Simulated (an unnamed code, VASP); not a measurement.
SnO2: VASP beside the unnamed code

```
CELL_PARAMETERS angstrom
-3.20783 -1.85204 4.08138
3.20783 -1.85204 4.08138
0.00000 3.70408 4.08138
ATOMIC_POSITIONS crystal
Sn 0.50980 0.50980 0.50980
Sn 0.00000 0.00000 0.50000
Sn 0.00000 0.50000 0.00000
Sn 0.50000 0.00000 0.00000
O 0.24519 0.24519 0.24519
O 0.74519 0.74519 0.24519
O 0.74519 0.24519 0.74519
O 0.24519 0.74519 0.74519
O 0.75481 0.75481 0.75481
O 0.25481 0.25481 0.75481
O 0.25481 0.75481 0.25481
O 0.75481 0.25481 0.25481
```

Alike in both runs: task single point; functional LDA; k mesh 6 × 6 × 6; occupations gaussian, width 0.05 eV; no spin polarisation.

|  | VASP | unnamed code |
| --- | --- | --- |
| version | VASP 6.6.1 | unnamed code |
| potentials or method | VASP PAW LDA potentials, release 64 (Sn_d, O) | scalar-relativistic, plane waves, PAW |
| plane-wave cutoff (eV) | 520 | 420 |
| valence electrons in the cell | 104 | 104 |

```csv
,VASP,unnamed code,unnamed code less VASP
gap on the k mesh at the Fermi level (eV),1.44,1.43,-0.002
least direct gap on the mesh (eV),1.44,1.43,-0.002
pressure (GPa),1.1,0.1,-1.00
"traceless stress, the component that is largest in VASP (GPa)",-1.01,-0.32,+0.687
rms of the force components (eV/Å),0.319,0.312,-0.0069
```

LDA's correlation is that of Perdew and Zunger in VASP and of Perdew and Wang (1992) in the unnamed code. Atom by atom the forces differ by 0.031 eV/Å (rms over components).

Cost of the runs:

- unnamed code: 29 s of wall time on 1 thread of an Arm Neoverse V2, started by `dft run input.yaml --threads 1 --pin off --max-ram 2560MiB --backend cpu --events-out ev --progress --plain --runs-dir out`.

Each time is that of a single run on a host shared with other jobs, which can slow it. A run may also have computed things that aren't shown. The unnamed code was a development build.
